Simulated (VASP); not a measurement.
# Mo3As (P6_3/mmc) in VASP: notebook

Runs on Mo3As. Level: PBE. Tasks: relaxation of cell and atoms.

Everything below comes from runs of VASP 6.6.1. Logs are shortened: lines on timing, memory, paths and dates and some standing lists are left out, and cuts for length are marked.

## 1. The cell of the first run

Symmetry: P6_3/mmc, No. 194, hexagonal system. Conventional cell: a = 6.006 Å, b = 6.006 Å, c = 4.775 Å, α = 90.00°, β = 90.00°, γ = 120.00°. Mo (site symmetry mm2) has 8 Mo at 2.95 to 3.01 Å and 4 As at 2.95 to 3.00 Å within 3.9 Å. As (site symmetry -6m2) has 12 Mo at 2.95 to 3.00 Å within 3.9 Å.

The cell was generated, and may not be a known phase.

## 2. Relaxation of cell and atoms, PBE

INCAR reads:

```
SYSTEM = Mo3As
  PREC = Accurate
  ENCUT = 600
  EDIFF = 1E-6
  ISMEAR = 0
  SIGMA = 0.1
  LREAL = .FALSE.
  LASPH = .TRUE.
  NELM = 80
  ALGO = Fast
  ISIF = 3
  LWAVE = .FALSE.
  LCHARG = .FALSE.
  GGA = PE
  IBRION = 2
  NSW = 90
  EDIFFG = -0.04
```

KPOINTS reads:

```
regular mesh
0
G
  3 3 4
  0 0 0
```

POSCAR reads:

```
Mo3As
1.0
    6.0062945700      0.0000000000      0.0000000000
   -3.0031472900      5.2016036800      0.0000000000
    0.0000000000      0.0000000000      4.7749262300
Mo As
6 2
Direct
    0.8334449700      0.6668899400      0.2500000000
    0.1665550300      0.8334449700      0.7500000000
    0.6668899400      0.8334449700      0.7500000000
    0.3331100600      0.1665550300      0.2500000000
    0.8334449700      0.1665550300      0.2500000000
    0.1665550300      0.3331100600      0.7500000000
    0.3333333300      0.6666666700      0.2500000000
    0.6666666700      0.3333333300      0.7500000000
```

Potentials or basis: VASP PAW PBE potentials, release 64 (Mo_sv, As).

Started as:

```bash
> cat potpaw_PBE.64/Mo_sv/POTCAR potpaw_PBE.64/As/POTCAR > POTCAR
> mpirun -np 1 vasp_std > vasp.out
```

OUTCAR:

```text
SYSTEM = Mo3As
   PREC = Accurate
   ENCUT = 600
   EDIFF = 1E-6
   ISMEAR = 0
   LREAL = .FALSE.
   LASPH = .TRUE.
   NELM = 80
   ISIF = 3
   GGA = PE
   IBRION = 2
   NSW = 90
   EDIFFG = -0.04

 ion  position               nearest neighbor table
   1  0.833  0.667  0.250-   2 2.95   2 2.95   3 2.95   3 2.95   8 2.95   8 2.95   4 3.00   5 3.00
                             7 3.00   7 3.00   4 3.01   5 3.01
   2  0.167  0.833  0.750-   1 2.95   1 2.95   4 2.95   4 2.95   7 2.95   7 2.95   3 3.00   6 3.00
                             8 3.00   8 3.00   3 3.01   6 3.01
   3  0.667  0.833  0.750-   5 2.95   5 2.95   1 2.95   1 2.95   7 2.95   7 2.95   6 3.00   2 3.00
                             8 3.00   8 3.00   6 3.01   2 3.01
   4  0.333  0.167  0.250-   2 2.95   2 2.95   6 2.95   6 2.95   8 2.95   8 2.95   1 3.00   5 3.00
                             7 3.00   7 3.00   1 3.01   5 3.01
   5  0.833  0.167  0.250-   6 2.95   6 2.95   3 2.95   3 2.95   8 2.95   8 2.95   4 3.00   1 3.00
                             7 3.00   7 3.00   4 3.01   1 3.01
   6  0.167  0.333  0.750-   5 2.95   5 2.95   4 2.95   4 2.95   7 2.95   7 2.95   3 3.00   2 3.00
                             8 3.00   8 3.00   3 3.01   2 3.01
   7  0.333  0.667  0.250-   2 2.95   2 2.95   3 2.95   3 2.95   6 2.95   6 2.95   1 3.00   4 3.00
                             5 3.00   5 3.00   1 3.00   4 3.00
   8  0.667  0.333  0.750-   5 2.95   5 2.95   4 2.95   4 2.95   1 2.95   1 2.95   6 3.00   3 3.00
                             2 3.00   2 3.00   6 3.00   3 3.00

  LATTYP: Found a hexagonal cell.
 ALAT       =     6.0062945700
 C/A-ratio  =     0.7949870214

  Lattice vectors:

 A1 = (   6.0062945700,   0.0000000000,   0.0000000000)
 A2 = (  -3.0031472900,   5.2016036800,   0.0000000000)
 A3 = (   0.0000000000,   0.0000000000,   4.7749262300)

Analysis of symmetry for initial positions (statically):
=====================================================================
 Subroutine PRICEL returns:
 Original cell was already a primitive cell.

 Routine SETGRP: Setting up the symmetry group for a
 hexagonal supercell.

 Subroutine GETGRP returns: Found 24 space group operations
 (whereof 12 operations were pure point group operations)
 out of a pool of 24 trial point group operations.

The static configuration has the point symmetry D_3d.
 The point group associated with its full space group is D_6h.

Analysis of symmetry for dynamics (positions and initial velocities):
=====================================================================
 Subroutine PRICEL returns:
 Original cell was already a primitive cell.

 Routine SETGRP: Setting up the symmetry group for a
 hexagonal supercell.

 Subroutine GETGRP returns: Found 24 space group operations
 (whereof 12 operations were pure point group operations)
 out of a pool of 24 trial point group operations.

The dynamic configuration has the point symmetry D_3d.
 The point group associated with its full space group is D_6h.

 Subroutine INISYM returns: Found 24 space group operations
 (whereof 12 operations are pure point group operations),
 and found     1 'primitive' translations

[... 100 lines left out ...]
   PSTRESS=    0.0 pullay stress
   NELECT =      94.0000    total number of electrons
   NUPDOWN=      -1.0000    fix difference up-down
   EMIN   =  10.00;   EMAX   =-10.00  energy-range for DOS
   EFERMI =   0.00;   METHOD = LEGACY
   ISMEAR =     0;   SIGMA  =   0.10  broadening in eV -4-tet -1-fermi 0-gaus
   EFERMI_NEDOS =   21; number of points for ismear=-14 and -15
   IALGO  =     68    algorithm
   IMIX   =      4    mixing-type and parameters
     AMIX     =   0.40;   BMIX     =  1.00
     AMIX_MAG =   1.60;   BMIX_MAG =  1.00
  volume/ion in A,a.u.               =      18.65       125.84
  Fermi-wavevector in a.u.,A,eV,Ry     =   1.403505  2.652240 26.801110  1.969826
  Thomas-Fermi vector in A             =   2.526160
   LORBIT       =      0    0 simple, 1 ext, 2 COOP (PROOUT), +10 PAW based schemes
   GGA     = PE    functional components
   LHFCALC =     F    Hartree Fock is set to
   AEXX    =    0.0000 exact exchange contribution
   IVDW    =     0    specifies the selected vdW correction
   LEPSILON=     F    determine dielectric tensor
   LRPA    =     F    only Hartree local field effects (RPA)
 conjugate gradient relaxation of ions
 non-spin polarized calculation
 RMM-DIIS sequential band-by-band and
 Gauss-broadening in eV      SIGMA  =   0.10
  energy-cutoff  :      600.00
  volume of cell :      149.18
 maximum number of plane-waves:      4995
 NGX is ok and might be reduce to    48

--------------------------------------- Ionic step        1  -------------------------------------------

 number of electron      94.0000003 magnetization

 Free energy of the ion-electron system (eV)
  ---------------------------------------------------
  ext. energy  EPLUGINS =         0.00000000
  ---------------------------------------------------
  free energy    TOTEN  =       -70.99838705 eV

  energy without entropy =      -70.94773936  energy(sigma->0) =      -70.97306320

 E-fermi :   9.4278     XC(G=0): -11.9981

 val. band max:        9.4098838822   @ k =   0.3333   0.3333   0.5000
 cond. band min:       9.4412556069   @ k =   0.0000   0.0000   0.5000
 fundamental gap:      0.0313717247
 Fermi energy:         9.4278311651

 k-point     1 :       0.0000    0.0000    0.0000
  band No.  band energies     occupation
      1     -51.8184      2.00000
      2     -51.7426      2.00000
      3     -51.7426      2.00000
      4     -51.7299      2.00000
      5     -51.6994      2.00000
      6     -51.6994      2.00000
[... 639 lines left out ...]
  FREE ENERGIE OF THE ION-ELECTRON SYSTEM (eV)
  ---------------------------------------------------
  free  energy   TOTEN  =       -73.6250198866 eV

  energy  without entropy=      -73.5867008017  energy(sigma->0) =      -73.60586034

[... ionic steps 4 to 7 ...]

--------------------------------------- Ionic step        8  -------------------------------------------

 number of electron      94.0000001 magnetization

------------------------ aborting loop because EDIFF is reached ----------------------------------------
[... 79 lines left out ...]
--------------------------------------- Ionic step       10  -------------------------------------------

 number of electron      94.0000005 magnetization

 Free energy of the ion-electron system (eV)
  ---------------------------------------------------
  ext. energy  EPLUGINS =         0.00000000
  ---------------------------------------------------
  free energy    TOTEN  =       -73.89741148 eV

  energy without entropy =      -73.87051663  energy(sigma->0) =      -73.88396406

 E-fermi :  12.2471     XC(G=0): -13.0106

 val. band max:       12.2304029739   @ k =   0.3333   0.3333   0.2500
 cond. band min:      12.3214947645   @ k =   0.0000   0.0000   0.5000
 fundamental gap:      0.0910917906
 Fermi energy:        12.2470875511

 k-point     1 :       0.0000    0.0000    0.0000
  band No.  band energies     occupation
      1     -49.0264      2.00000
      2     -48.8871      2.00000
      3     -48.8216      2.00000
      4     -48.8216      2.00000
      5     -48.7550      2.00000
      6     -48.7550      2.00000
[... 555 lines left out ...]
  FREE ENERGIE OF THE ION-ELECTRON SYSTEM (eV)
  ---------------------------------------------------
  free  energy   TOTEN  =       -73.8974114841 eV

  energy  without entropy=      -73.8705166295  energy(sigma->0) =      -73.88396406

 reached required accuracy - stopping structural energy minimisation
```

CONTCAR:

```text
Mo3As
   1.00000000000000
     5.4672240952791986    0.0000000004937452   -0.0000000000000000
    -2.7336120517632492    4.7347549542754175   -0.0000000000000000
    -0.0000000000000000    0.0000000000000000    4.7565347192303689
  Mo              As
     6     2
Direct
     0.8336522314132745    0.6673044628251604    0.2500000000000000
     0.1663477685874720    0.8336522314118928    0.7500000000000000
     0.6673044628257957    0.8336522314132745    0.7500000000000000
     0.3326955371742046    0.1663477685867255    0.2500000000000000
     0.8336522314125281    0.1663477685881071    0.2500000000000000
     0.1663477685867255    0.3326955371748397    0.7500000000000000
     0.3333333300000021    0.6666666699999979    0.2500000000000000
     0.6666666699999979    0.3333333300000021    0.7500000000000000

  0.00000000E+00  0.00000000E+00  0.00000000E+00
  0.00000000E+00  0.00000000E+00  0.00000000E+00
  0.00000000E+00  0.00000000E+00  0.00000000E+00
  0.00000000E+00  0.00000000E+00  0.00000000E+00
  0.00000000E+00  0.00000000E+00  0.00000000E+00
  0.00000000E+00  0.00000000E+00  0.00000000E+00
  0.00000000E+00  0.00000000E+00  0.00000000E+00
  0.00000000E+00  0.00000000E+00  0.00000000E+00
```

Wall time 10 min (1 thread of Intel Xeon Platinum 8488C (Sapphire Rapids), shared host); peak memory 0.34 GiB.

What came out:

```yaml
Free_energy: -73.8974 eV
Relaxed_volume: 15.39 Å³/atom
Relaxed_cell: a = 5.467 Å, b = 5.467 Å, c = 4.757 Å, α = 90.00°, β = 90.00°, γ = 120.00°
Space_group_after_relaxing_to_0.1_Å: P6_3/mmc (No. 194)
Pressure_after_relaxing: 0.1 GPa
Largest_force_after_relaxing: 0.005 eV/Å
Band_gap_on_the_k_mesh: zero (bands 47 and 48 overlap by 0.96 eV)
```

Forces in eV/Å, atoms in the order of the input:
```
Mo   0.000 -0.005  0.000
Mo   0.004 -0.003  0.000
Mo  -0.004 -0.003  0.000
Mo   0.004  0.003  0.000
Mo  -0.004  0.003  0.000
Mo   0.000  0.005  0.000
As   0.000  0.000  0.000
As   0.000  0.000  0.000
```

Final structure:
```
Mo As
1.0
     5.46722    0.00000    0.00000
    -2.73361    4.73475    0.00000
     0.00000    0.00000    4.75653
Mo As
6 2
Direct
  0.83365 0.66730 0.25000
  0.16635 0.83365 0.75000
  0.66730 0.83365 0.75000
  0.33270 0.16635 0.25000
  0.83365 0.16635 0.25000
  0.16635 0.33270 0.75000
  0.33333 0.66667 0.25000
  0.66667 0.33333 0.75000
```

Caveat: the k points lie up to 0.44 Å⁻¹ apart in the final cell, too coarse for converged energies and pressures of a metal; the volume moved by over 15 % at a fixed basis, so the end points are rough.

## 3. Relaxation of cell and atoms, PBE

This run uses another cell than the first one, of 15.36 Å³/atom.

INCAR reads:

```
PREC = Accurate ; ENCUT = 600
EDIFF = 1E-6 ; ISMEAR = 0
SIGMA = 0.1 ; LREAL = False
LASPH = True ; NELM = 60
ALGO = Fast ; ISIF = 3
LWAVE = False ; LCHARG = False
GGA = PE ; IBRION = 2
NSW = 90 ; EDIFFG = -0.04
```

KPOINTS reads:

```
Automatic mesh
0
Gamma
  6 6 4
```

POSCAR reads:

```
Mo3As
1.0
    5.4642637201      0.0000000000      0.0000000000
   -2.7321318601      4.7321911946      0.0000000000
    0.0000000000      0.0000000000      4.7524007674
Mo As
6 2
Direct
    0.8335846676      0.6671693351      0.2500000000
    0.1664153324      0.8335846676      0.7500000000
    0.6671693351      0.8335846676      0.7500000000
    0.3328306649      0.1664153324      0.2500000000
    0.8335846676      0.1664153324      0.2500000000
    0.1664153324      0.3328306649      0.7500000000
    0.3333333333      0.6666666667      0.2500000000
    0.6666666667      0.3333333333      0.7500000000
```

Potentials or basis: VASP PAW PBE potentials, release 64 (Mo_sv, As).

Started as:

```bash
> cat potpaw_PBE.64/Mo_sv/POTCAR potpaw_PBE.64/As/POTCAR > POTCAR
> mpirun -np 1 vasp_std > vasp.out
```

Run time: 7.3 min. Hardware: 1 thread of Intel Xeon Platinum 8488C (Sapphire Rapids), shared host; peak memory 0.38 GiB.

Results (log left out):

| Item | Value |
| --- | --- |
| Free energy | -73.9641 eV |
| Relaxed volume | 15.40 Å³/atom |
| Relaxed cell | a = 5.455 Å, b = 5.455 Å, c = 4.781 Å, α = 90.00°, β = 90.00°, γ = 120.00° |
| Space group after relaxing (to 0.1 Å) | P6_3/mmc (No. 194) |
| Energy gained by relaxing | 0.5 meV/atom |
| Ionic steps | 4 |
| Pressure after relaxing | 0.2 GPa |
| Largest force after relaxing | 0.015 eV/Å |
| Band gap on the k mesh | zero (bands 47 and 48 overlap by 1.01 eV) |

Forces on the atoms (eV/Å):
```
Mo   0.000  0.015  0.000
Mo  -0.013  0.008  0.000
Mo   0.013  0.008  0.000
Mo  -0.013 -0.008  0.000
Mo   0.013 -0.008  0.000
Mo   0.000 -0.015  0.000
As   0.000  0.000  0.000
As   0.000  0.000  0.000
```

Stress tensor (GPa, compression positive):
```
0.23 0.00 0.00
0.00 0.23 0.00
0.00 0.00 0.01
```

Step by step:
```tsv
step	energy change (eV)	largest force (eV/Å)	pressure (GPa)	volume (Å³)
1	0.0000	0.1011	0.68	122.89
2	-0.0006	0.0036	-1.42	124.06
3	-0.0028	0.0459	-0.45	123.50
4	-0.0042	0.0151	0.16	123.20
```

Final structure:
```
Mo As
1.0
     5.45508    0.00000    0.00000
    -2.72754    4.72424    0.00000
     0.00000    0.00000    4.78065
Mo As
6 2
Direct
  0.83292 0.66585 0.25000
  0.16708 0.83292 0.75000
  0.66585 0.83292 0.75000
  0.33415 0.16708 0.25000
  0.83292 0.16708 0.25000
  0.16708 0.33415 0.75000
  0.33333 0.66667 0.25000
  0.66667 0.33333 0.75000
```

Levels at points of the mesh, in eV from the Fermi level:
```
           k point  band 45  band 46  band 47  band 48  band 49  band 50
(0.00, 0.00, 0.00)    -1.11     0.37     0.37     0.41     0.51     0.74
(0.50, 0.00, 0.00)    -0.84    -0.79    -0.61    -0.30     0.50     0.68
(0.00, 0.00, 0.50)     0.10     0.10     0.27     0.27     0.27     0.27
(0.50, 0.00, 0.50)    -0.71    -0.71    -0.18    -0.18     0.05     0.05
```

The gap in the log of VASP goes by the Fermi energy; the results here count the filled bands.